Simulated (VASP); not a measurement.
# GaN (Fm-3m) in VASP: notebook

The runs below take GaN through single point, with PBE-based screened hybrid with 25 % exact exchange.

All numbers are computed with VASP 6.6.1; they aren't measurements. Logs are shortened: lines on timing, memory, paths and dates and some standing lists are left out, and cuts for length are marked.

### 1 The cell of the first run

It takes space group Fm-3m (No. 225, cubic). The conventional cell has a = 4.270 Å, b = 4.270 Å, c = 4.270 Å, α = 90.00°, β = 90.00°, γ = 90.00°. Ga (site symmetry m-3m) has 6 N at 2.14 Å within 2.8 Å. N (site symmetry m-3m) has 6 Ga at 2.14 Å within 2.8 Å.

### 2 Single point, PBE-based screened hybrid with 25 % exact exchange

POSCAR reads:

```
GaN
1.0
    0.0000000000      2.1352350000      2.1352350000
    2.1352350000      0.0000000000      2.1352350000
    2.1352350000      2.1352350000      0.0000000000
Ga N
1 1
Direct
    0.0000000000      0.0000000000      0.0000000000
    0.5000000000      0.5000000000      0.5000000000
```

INCAR.step1 reads:

```
SYSTEM = GaN
  PREC = Accurate
  ENCUT = 520
  EDIFF = 1E-5
  ISMEAR = -1
  SIGMA = 0.05
  LREAL = .False.
  LASPH = .True.
  NELM = 100
  ALGO = Normal
  ISIF = 2
  LWAVE = .True.
  LCHARG = .False.
  GGA = PE
  NBANDS = 16
```

INCAR.step2 reads:

```
SYSTEM = GaN
  PREC = Accurate
  ENCUT = 520
  EDIFF = 1E-7
  ISMEAR = -1
  SIGMA = 0.05
  LREAL = .False.
  LASPH = .True.
  NELM = 100
  ALGO = Normal
  ISIF = 2
  LWAVE = .False.
  LCHARG = .False.
  GGA = PE
  LHFCALC = .True.
  AEXX = 0.25
  HFSCREEN = 0.3
  PRECFOCK = Normal
  ISTART = 1
  NBANDS = 16
```

KPOINTS reads:

```
Automatic mesh
0
Gamma
  6 6 6
  0 0 0
```

Potentials or basis: VASP PAW PBE potentials, release 64 (Ga_d, N).

The run is started by

```
> cat potpaw_PBE.64/Ga_d/POTCAR potpaw_PBE.64/N/POTCAR > POTCAR
> cp INCAR.step1 INCAR
> mpirun -np 1 vasp_std > vasp.out
> cp INCAR.step2 INCAR
> mpirun -np 1 vasp_std > vasp.out
```

OUTCAR:

```text
SYSTEM = GaN
   PREC = Accurate
   ENCUT = 520
   EDIFF = 1E-7
   ISMEAR = -1
   LREAL = .False.
   LASPH = .True.
   NELM = 100
   ISIF = 2
   GGA = PE
   LHFCALC = .True.
   AEXX = 0.25
   HFSCREEN = 0.3
   PRECFOCK = Normal
   ISTART = 1

 ion  position               nearest neighbor table
   1  0.000  0.000  0.000-   2 2.14   2 2.14   2 2.14   2 2.14   2 2.14   2 2.14
   2  0.500  0.500  0.500-   1 2.14   1 2.14   1 2.14   1 2.14   1 2.14   1 2.14

  LATTYP: Found a face centered cubic cell.
 ALAT       =     4.2704700000

  Lattice vectors:

 A1 = (   0.0000000000,   2.1352350000,   2.1352350000)
 A2 = (   2.1352350000,   0.0000000000,   2.1352350000)
 A3 = (   2.1352350000,   2.1352350000,   0.0000000000)

Analysis of symmetry for initial positions (statically):
=====================================================================
 Subroutine PRICEL returns:
 Original cell was already a primitive cell.

 Routine SETGRP: Setting up the symmetry group for a
 face centered cubic supercell.

 Subroutine GETGRP returns: Found 48 space group operations
 (whereof 48 operations were pure point group operations)
 out of a pool of 48 trial point group operations.

The static configuration has the point symmetry O_h .

Analysis of symmetry for dynamics (positions and initial velocities):
=====================================================================
 Subroutine PRICEL returns:
 Original cell was already a primitive cell.

 Routine SETGRP: Setting up the symmetry group for a
 face centered cubic supercell.

 Subroutine GETGRP returns: Found 48 space group operations
 (whereof 48 operations were pure point group operations)
 out of a pool of 48 trial point group operations.

The dynamic configuration has the point symmetry O_h .

 Subroutine INISYM returns: Found 48 space group operations
 (whereof 48 operations are pure point group operations),
 and found     1 'primitive' translations

----------------------------------------------------------------------------------------

                                     Primitive cell

  volume of cell :      19.4700

  direct lattice vectors                    reciprocal lattice vectors
     0.000000000  2.135235000  2.135235000    -0.234166263  0.234166263  0.234166263
     2.135235000  0.000000000  2.135235000     0.234166263 -0.234166263  0.234166263
     2.135235000  2.135235000  0.000000000     0.234166263  0.234166263 -0.234166263

  length of vectors
     3.019678296  3.019678296  3.019678296     0.405587864  0.405587864  0.405587864

  position of ions in fractional coordinates (direct lattice)
     0.000000000  0.000000000  0.000000000
     0.500000000  0.500000000  0.500000000

  ion indices of the primitive-cell ions
   primitive index   ion index
                 1           1
                 2           2

----------------------------------------------------------------------------------------

 KPOINTS: Automatic mesh

Automatic generation of k-mesh.
 Grid dimensions read from file:
 generate k-points for:    6    6    6

 Generating k-lattice:

  Cartesian coordinates                     Fractional coordinates (reciprocal lattice)
    -0.039027710  0.039027710  0.039027710     0.166666667  0.000000000  0.000000000
     0.039027710 -0.039027710  0.039027710     0.000000000  0.166666667  0.000000000
     0.039027710  0.039027710 -0.039027710     0.000000000  0.000000000  0.166666667

  Length of vectors
     0.067597977  0.067597977  0.067597977

  Shift w.r.t. Gamma in fractional coordinates (k-lattice)
     0.000000000  0.000000000  0.000000000

 Subroutine IBZKPT returns following result:
 ===========================================

 Found     16 irreducible k-points:

 Following reciprocal coordinates:
            Coordinates               Weight
  0.000000  0.000000  0.000000      1.000000
  0.166667  0.000000  0.000000      8.000000
  0.333333  0.000000  0.000000      8.000000
  0.500000  0.000000  0.000000      4.000000
  0.166667  0.166667  0.000000      6.000000
  0.333333  0.166667  0.000000     24.000000
[... 8 lines left out ...]
 -0.333333  0.333333  0.166667     24.000000
 -0.333333  0.500000  0.166667     12.000000
   k-points           NKPTS =     16   k-points in BZ     NKDIM =    216   number of bands    NBANDS=     16
   number of dos      NEDOS =    301   number of ions     NIONS =      2
   total plane-waves  NPLWV =  13824
   dimension x,y,z NGX =    24 NGY =   24 NGZ =   24
   dimension x,y,z NGXF=    48 NGYF=   48 NGZF=   48
   ions per type =               1   1
   NGX,Y,Z   is equivalent  to a cutoff of  13.21, 13.21, 13.21 a.u.
   NGXF,Y,Z  is equivalent  to a cutoff of  26.43, 26.43, 26.43 a.u.
 SYSTEM =  GaN
   PREC   = accura    normal or accurate (medium, high low for compatibility)
   ISTART =      1    job   : 0-new  1-cont  2-samecut
   ICHARG =      0    charge: 1-file 2-atom 10-const
   ISPIN  =      1    spin polarized calculation?
   LNONCOLLINEAR =      F non collinear calculations
   LSORBIT =      F    spin-orbit coupling
   LASPH  =      T    aspherical Exc in radial PAW
   ENCUT  =  520.0 eV  38.22 Ry    6.18 a.u.   5.61  5.61  5.61*2*pi/ulx,y,z
   NELM   =    100;   NELMIN=  2; NELMDL=  0     # of ELM steps
   EDIFF  = 0.1E-06   stopping-criterion for ELM
   LREAL  =      F    real-space projection
   EDIFFG = 0.1E-05   stopping-criterion for IOM
   NSW    =      0    number of steps for IOM
   IBRION =     -1    ionic relax: 0-MD 1-quasi-New 2-CG
   NFREE  =      0    steps in history (QN), initial steepest desc. (CG)
   ISIF   =      2    stress and relaxation
   ISYM   =      3    0-nonsym 1-usesym 2-fastsym
   POTIM  = 0.5000    time-step for ionic-motion
   TEBEG  =    0.0;   TEEND  =   0.0 temperature during run
   PSTRESS=    0.0 pullay stress
   NELECT =      18.0000    total number of electrons
   NUPDOWN=      -1.0000    fix difference up-down
   EMIN   =  10.00;   EMAX   =-10.00  energy-range for DOS
   EFERMI =   0.00;   METHOD = LEGACY
   ISMEAR =    -1;   SIGMA  =   0.05  broadening in eV -4-tet -1-fermi 0-gaus
   EFERMI_NEDOS =   21; number of points for ismear=-14 and -15
   IALGO  =     38    algorithm
   IMIX   =      1    mixing-type and parameters
     AMIX     =   0.40;   BMIX     =  1.00
     AMIX_MAG =   1.60;   BMIX_MAG =  1.00
  volume/ion in A,a.u.               =       9.74        65.70
  Fermi-wavevector in a.u.,A,eV,Ry     =   1.594814  3.013761 34.605481  2.543431
  Thomas-Fermi vector in A             =   2.692830
   LORBIT       =      0    0 simple, 1 ext, 2 COOP (PROOUT), +10 PAW based schemes
   GGA     = PE    functional components
   LHFCALC =     T    Hartree Fock is set to
   PRECFOCK=normal    Normal, Fast or Accurate (Low or Medium for compatibility)
   ENCUT4O =  -1.0   cutoff for four orbital integrals eV
   NKREDX  =     1    reduce k-point grid by
   NKREDY  =     1    reduce k-point grid by
   NKREDZ  =     1    reduce k-point grid by
   AEXX    =    0.2500 exact exchange contribution
   HFSCREEN=    0.3000 screening length (either q_TF or 0.3 A-1)
   HFSCREENC=   0.3000 screening length for correlation (either q_TF or 0.3 A-1)
   ENCUTFOCK=  -1.0 apply spherical cutoff to Coloumb kernel
   IVDW    =     0    specifies the selected vdW correction
   LEPSILON=     F    determine dielectric tensor
   LRPA    =     F    only Hartree local field effects (RPA)
 non-spin polarized calculation
  energy-cutoff  :      520.00
  volume of cell :       19.47
 maximum number of plane-waves:       544
 NGX is ok and might be reduce to    24

 number of electron      18.0000005 magnetization

 Free energy of the ion-electron system (eV)
  ---------------------------------------------------
  ext. energy  EPLUGINS =         0.00000000
  ---------------------------------------------------
  free energy    TOTEN  =       -13.39774083 eV

  energy without entropy =      -13.39774075  energy(sigma->0) =      -13.39774079

 E-fermi :   7.6489     XC(G=0): -10.6706

 val. band max:        6.9185277839   @ k =  -0.1667   0.1667   0.0000
 cond. band min:       8.3092896081   @ k =   0.5000   0.5000   0.0000
 fundamental gap:      1.3907618241
 Fermi energy:         7.6488675943

 k-point     1 :       0.0000    0.0000    0.0000
  band No.  band energies     occupation
      1     -11.6383      2.00000
      2      -9.3368      2.00000
      3      -9.3368      2.00000
      4      -9.3368      2.00000
      5      -9.3037      2.00000
      6      -9.3037      2.00000
[... 8 lines left out ...]
     15      24.0461      0.00000
     16      24.0461      0.00000

 k-point     2 :       0.1667    0.0000    0.0000
  band No.  band energies     occupation
      1     -11.0912      2.00000
      2      -9.3607      2.00000
      3      -9.3606      2.00000
      4      -9.3493      2.00000
      5      -9.2847      2.00000
      6      -9.2847      2.00000
[... 8 lines left out ...]
     15      24.5225      0.00000
     16      24.5225      0.00000

 k-point     3 :       0.3333    0.0000    0.0000
  band No.  band energies     occupation
      1      -9.7464      2.00000
      2      -9.4578      2.00000
      3      -9.4578      2.00000
      4      -9.2862      2.00000
      5      -9.1955      2.00000
      6      -9.1955      2.00000
[... 8 lines left out ...]
     15      27.5863      0.00000
     16      27.5863      0.00000

 k-point     4 :       0.5000    0.0000    0.0000
  band No.  band energies     occupation
      1      -9.5064      2.00000
      2      -9.5064      2.00000
      3      -9.4719      2.00000
      4      -9.1499      2.00000
      5      -9.1498      2.00000
      6      -8.4891      2.00000
[... 8 lines left out ...]
     15      31.2353      0.00000
     16      31.2353      0.00000
[... 172 lines left out ...]
 k-point    14 :       0.5000    0.3333    0.1667
  band No.  band energies     occupation
      1     -10.3090      2.00000
      2      -9.3896      2.00000
      3      -9.3714      2.00000
      4      -9.2377      2.00000
      5      -9.1644      2.00000
      6      -7.5410      2.00000
[... 8 lines left out ...]
     15      30.0389      0.00000
     16      32.3972      0.00000

 k-point    15 :      -0.3333    0.3333    0.1667
  band No.  band energies     occupation
      1     -10.3033      2.00000
      2      -9.4085      2.00000
      3      -9.3294      2.00000
      4      -9.2990      2.00000
      5      -9.1246      2.00000
      6      -6.5736      2.00000
[... 8 lines left out ...]
     15      26.8566      0.00000
     16      34.0618      0.00000

 k-point    16 :      -0.3333    0.5000    0.1667
  band No.  band energies     occupation
      1     -10.5336      2.00000
      2      -9.4102      2.00000
      3      -9.3144      2.00000
      4      -9.2158      2.00000
      5      -9.0932      2.00000
      6      -5.8905      2.00000
[... 8 lines left out ...]
     15      29.8890      0.00000
     16      35.6883      0.00000

------------------------ aborting loop because EDIFF is reached ----------------------------------------

  FORCE on cell =-STRESS in cart. coord.  units (eV):
  Direction    XX          YY          ZZ          XY          YZ          ZX
  --------------------------------------------------------------------------------------
  -------------------------------------------------------------------------------------
  Total       -1.0258604     -1.0258604     -1.0258604     -0.0000000     -0.0000000     -0.0000000
  in kB      -84.4173690    -84.4173690    -84.4173690     -0.0000000     -0.0000000     -0.0000000
  external PRESSURE =     -84.4173690 kB  Pullay stress =       0.0000000 kB

 VOLUME and BASIS-vectors are now :
 -----------------------------------------------------------------------------
  energy-cutoff  :      520.00
  volume of cell :       19.47
      direct lattice vectors                 reciprocal lattice vectors
     0.000000000  2.135235000  2.135235000    -0.234166263  0.234166263  0.234166263
     2.135235000  0.000000000  2.135235000     0.234166263 -0.234166263  0.234166263
     2.135235000  2.135235000  0.000000000     0.234166263  0.234166263 -0.234166263

 POSITION                                       TOTAL-FORCE (eV/Angst)
 -----------------------------------------------------------------------------------
      0.00000      0.00000      0.00000         0.000000      0.000000     -0.000000
      2.13524      2.13524      2.13524         0.000000     -0.000000      0.000000
 -----------------------------------------------------------------------------------
    total drift:                               -0.000000     -0.000000     -0.000000

  FREE ENERGIE OF THE ION-ELECTRON SYSTEM (eV)
  ---------------------------------------------------
  free  energy   TOTEN  =       -13.3977408264 eV

  energy  without entropy=      -13.3977407503  energy(sigma->0) =      -13.39774079
```

Run time: 34 min. Hardware: 1 thread of Oxide Virtual Turin-like, shared host; peak memory 0.22 GiB.

Results:

| Quantity | Value |
| --- | --- |
| Free energy | -13.3977 eV |
| Pressure | -8.4 GPa |
| Band gap on the k mesh | 1.39 eV (least direct gap 3.41 eV) |

Caveat: the k points lie up to 0.42 Å⁻¹ apart; the PAW data sets were made with another functional, which shifts forces and pressure a little.

[end of part 1 of 2]
